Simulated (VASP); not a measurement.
Set up this calculation in VASP 6.6.1, as the native input.

```
Task                   : single point
Functional             : PBE
Potentials or basis    : VASP PAW PBE potentials, release 64 (Mn_pv, Sn_d)
Cutoff                 : 520 eV
k mesh                 : 8 × 8 × 8
Occupations            : gaussian, width 0.05 eV
Spin                   : collinear spin, antiferromagnetic start
Starting moments       : [3.5, -3.5, 3.5, -3.5, 3.5, -3.5, 0.0, 0.0] μB
Dipole correction      : no
Further INCAR settings : ALGO = Normal; EDIFF = 1e-07; NBANDS = 67
```

The structure of Mn3Sn lies in POSCAR:

```
Mn3Sn
1.0
    5.5832669247      0.0000000000      0.0000000000
   -2.7916334624      4.8352509929      0.0000000000
    0.0000000000      0.0000000000      4.4779350426
Mn Sn
6 2
Direct
    0.8389627558      0.6779255116      0.2500000000
    0.1610372442      0.8389627558      0.7500000000
    0.3220744884      0.1610372442      0.2500000000
    0.1610372442      0.3220744884      0.7500000000
    0.8389627558      0.1610372442      0.2500000000
    0.6779255116      0.8389627558      0.7500000000
    0.3333333333      0.6666666667      0.2500000000
    0.6666666667      0.3333333333      0.7500000000
```

These files were run (other wordings do the same):

INCAR

```
PREC     = Accurate       # precision mode
ENCUT    = 520            # plane-wave cutoff, eV
EDIFF    = 1E-7           # SCF threshold, eV
ISMEAR   = 0              # smearing method
SIGMA    = 0.05           # smearing width, eV
LREAL    = F              # projectors in reciprocal space
LASPH    = T              # aspherical terms in the spheres
NELM     = 150            # most SCF steps
ALGO     = Normal         # electronic algorithm
ISIF     = 2              # what is computed and relaxed
LWAVE    = F              # write WAVECAR
LCHARG   = T              # write CHGCAR
ISPIN    = 2              # spin polarisation
MAGMOM   = 3.5 -3.5 3.5 -3.5 3.5 -3.5 0 0 # initial moments
LORBIT   = 11             # projections on sites
LMAXMIX  = 4              # l up to which the mixer works
GGA      = PE             # functional
LVHAR    = T            
NBANDS   = 67             # bands
KPAR     = 2
```

KPOINTS

```
regular mesh
0
Gamma
  8 8 8
```

Potentials or basis: VASP PAW PBE potentials, release 64 (Mn_pv, Sn_d).

The run is started by

```bash
$ cat potpaw_PBE.64/Mn_pv/POTCAR potpaw_PBE.64/Sn_d/POTCAR > POTCAR
$ mpirun -np 2 vasp_std > vasp.out
```

Results of the run:

```
Pressure                                              : -8.3 GPa
Largest force                                         : 0.481 eV/Å
Band gap on the k mesh                                : zero (filled and empty bands overlap)
Net moment                                            : 0.00 μB per cell
Site moments                                          : Mn +2.41, -2.41 (each value once); Sn -0.03, +0.03 μB
Valence electrons inside the program's atomic spheres : Mn 11.62; Sn 12.51
```

Caveat: the stress differs along the axes, from -10 to -5 GPa; the antiferromagnetic order is the one typed at the start, and another may lie lower; spin-orbit coupling is left out, which moves the levels of the heavy elements.

Wall time 5.3 min on 2 MPI ranks on Intel(R) Xeon(R) 6975P-C (Granite Rapids), with other jobs on the host, peak memory 0.66 GiB a rank.
